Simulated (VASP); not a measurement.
## Nd4O: relaxation of cell and atoms with PBE

The system is Nd4O.

```
Nd O
1.0
     5.12693    0.00000    0.00000
     0.00000    5.12693    0.00000
     0.00000    0.00000    5.12693
Nd O
4 1
Direct
  0.00000 0.50000 0.50000
  0.50000 0.00000 0.50000
  0.50000 0.50000 0.00000
  0.00000 0.00000 0.00000
  0.50000 0.50000 0.50000
```

The cell was generated, and may not be a known phase.

| Property | Result |
| --- | --- |
| Program | VASP 6.6.1 |
| Task | relaxation of cell and atoms |
| Functional | PBE |
| Potentials or basis | VASP PAW PBE potentials, release 64 (Nd_3, O), 4f in core |
| Cutoff | 600 eV |
| k mesh | 8 × 8 × 8 |
| Occupations | gaussian, width 0.1 eV |
| Spin | no spin polarisation |
| Dipole correction | no |
| Further INCAR settings | ALGO = Normal; EDIFF = 1e-07; IBRION = 2; EDIFFG = -0.01; NSW = 100; ISIF = 3 |

The relaxed volume is 27.02 Å³/atom and the relaxed cell is a = 5.131 Å, b = 5.131 Å, c = 5.131 Å, α = 90.00°, β = 90.00°, γ = 90.00°. The space group after relaxing (to 0.1 Å) is Pm-3m (No. 221), the energy gained by relaxing is 0.0 meV/atom and the ionic steps are 2. The pressure after relaxing is 0.0 GPa and the band gap on the k mesh is zero (bands 25 and 26 overlap by 2.75 eV).

Final structure:
```
Nd O
1.0
     5.13110    0.00000    0.00000
     0.00000    5.13110    0.00000
     0.00000    0.00000    5.13110
Nd O
4 1
Direct
  0.00000 0.50000 0.50000
  0.50000 0.00000 0.50000
  0.50000 0.50000 0.00000
  0.00000 0.00000 0.00000
  0.50000 0.50000 0.50000
```

Levels at points of the mesh, in eV from the Fermi level:
| k point | band 22 | band 23 | band 24 | band 25 | band 26 | band 27 | band 28 | band 29 |
| --- | --- | --- | --- | --- | --- | --- | --- | --- |
| (0.00, 0.00, 0.00) | -2.12 | -2.12 | -1.48 | -1.48 | -1.48 | 1.47 | 1.47 | 1.47 |
| (0.50, 0.00, 0.00) | -1.61 | -0.89 | -0.41 | -0.30 | 0.37 | 0.37 | 0.95 | 0.95 |
| (0.50, 0.50, 0.00) | -0.46 | -0.28 | -0.28 | 0.33 | 0.34 | 0.34 | 0.45 | 0.85 |
| (0.50, 0.50, 0.50) | -1.14 | -1.14 | -1.14 | 1.28 | 1.28 | 1.28 | 1.34 | 1.34 |

It took 4.2 min on 1 thread of Intel(R) Xeon(R) Platinum 8259CL CPU @ 2.50GHz (Skylake/Cascade Lake) (shared host), peak memory 0.35 GiB.

Caveat: spin-orbit coupling is left out, which moves the levels of the heavy elements; the 4f electrons are frozen in the core, so they carry no moment and show no levels; the run has no spin polarisation. With open d or f shells a metallic result of PBE can be an artefact of self-interaction; +U or a hybrid may open a gap.
